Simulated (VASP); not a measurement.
Crystal: Al2InAs3.

```xyz
6
Lattice="-1.9629 1.9629 8.3281 1.9629 -1.9629 8.3281 1.9629 1.9629 -8.3281" Properties=species:S:1:pos:R:3 pbc="T T T"
Al    0.0000    0.0000   13.8801
Al    0.0000    0.0000    2.7760
In    0.0000    0.0000    8.3281
As    1.9629    0.0000    6.9401
As    1.9629    0.0000    1.3880
As    0.0000    1.9629    4.1640
```

```yaml
Program: VASP 6.6.1
Task: relaxation of cell and atoms
Functional: PBE
Potentials_or_basis: VASP PAW PBE potentials, release 64 (Al, In_d, As)
Cutoff: 600 eV
k_mesh: 6 × 6 × 6
Occupations: gaussian, width 0.1 eV
Spin: no spin polarisation
```

At the start: pressure 16.5 GPa; volume 21.39 Å³/atom.

Question: Where does the relaxation end?

Answer: Over 9 steps the energy falls by 227.0 meV/atom and the volume is 25.38 Å³/atom (+18.6 %); space group I-4m2 (No. 119, to 0.1 Å) before and after.

Step by step:
```
step  energy change (eV)  largest force (eV/Å)  pressure (GPa)  volume (Å³)
   1              0.0000                2.3298           16.47       128.36
   2             -0.8833                0.4630           -5.79       173.69
   3             -1.2764                0.6228           -0.56       154.45
   4             -1.2763                0.6445           -0.36       153.89
   5             -1.3193                0.4130           -0.08       152.90
   6             -1.3548                0.2218            0.62       150.82
   7             -1.3606                0.0543           -0.34       153.20
   8             -1.3613                0.0599           -0.11       152.61
   9             -1.3618                0.0104            0.03       152.25
```

Final structure:
```
CELL_PARAMETERS angstrom
-2.07703 2.07703 8.82304
2.07703 -2.07703 8.82304
2.07703 2.07703 -8.82304
ATOMIC_POSITIONS crystal
Al 0.82926 0.82926 0.00000
Al 0.17074 0.17074 0.00000
In 0.50000 0.50000 0.00000
As 0.40725 0.90726 0.50000
As 0.09274 0.59275 0.50000
As 0.75000 0.25000 0.50000
```

Caveat: the volume moved by over 15 % at a fixed basis, so the end points are rough.

Timing: the PBE cell relaxation behind this (6 atoms in its input) needed 26 min (wall time) on one MPI rank of AMD EPYC 9R45 (Zen 5). Command: `mpirun -np 1 vasp_std > vasp.out`. The host was shared, so the time is rough.
